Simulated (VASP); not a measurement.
Na2S, 3 atoms in the cell. The structure is cubic, space group Fm-3m (No. 225). The conventional cell has a = 6.547 Å, b = 6.547 Å, c = 6.547 Å, α = 90.00°, β = 90.00°, γ = 90.00°. S (site symmetry m-3m) has 8 Na at 2.83 Å within 3.7 Å. Na (site symmetry -43m) has 4 S at 2.83 Å and 6 Na at 3.27 Å within 3.7 Å. 

| Quantity | Value |
| --- | --- |
| Program | VASP 6.6.1 |
| Task | single point |
| Functional | LDA |
| Potentials or basis | VASP PAW LDA potentials, release 64 (S, Na_pv) |
| Cutoff | 500 eV |
| k mesh | 7 × 7 × 7 |
| Occupations | fermi-dirac, width 0.05 eV |
| Spin | no spin polarisation |
| Dipole correction | no |
| Further INCAR settings | ALGO = Normal; EDIFF = 1e-06; NBANDS = 17 |

Potentials or basis: VASP PAW LDA potentials, release 64 (S, Na_pv).

Run with:

```sh
$ cat potpaw_LDA.64/S/POTCAR potpaw_LDA.64/Na_pv/POTCAR > POTCAR
$ mpirun -np 1 vasp_std > vasp.out
```

Hardware: 1 thread of Intel(R) Xeon(R) Platinum 8375C CPU @ 2.90GHz (Ice Lake) (shared host).

Problem. Estimate the wall time of this run.

Solution. Wall time 17 s on 1 thread of Intel(R) Xeon(R) Platinum 8375C CPU @ 2.90GHz (Ice Lake) (shared host), peak memory 0.16 GiB. Counts: scf iterations 13, k points 20.
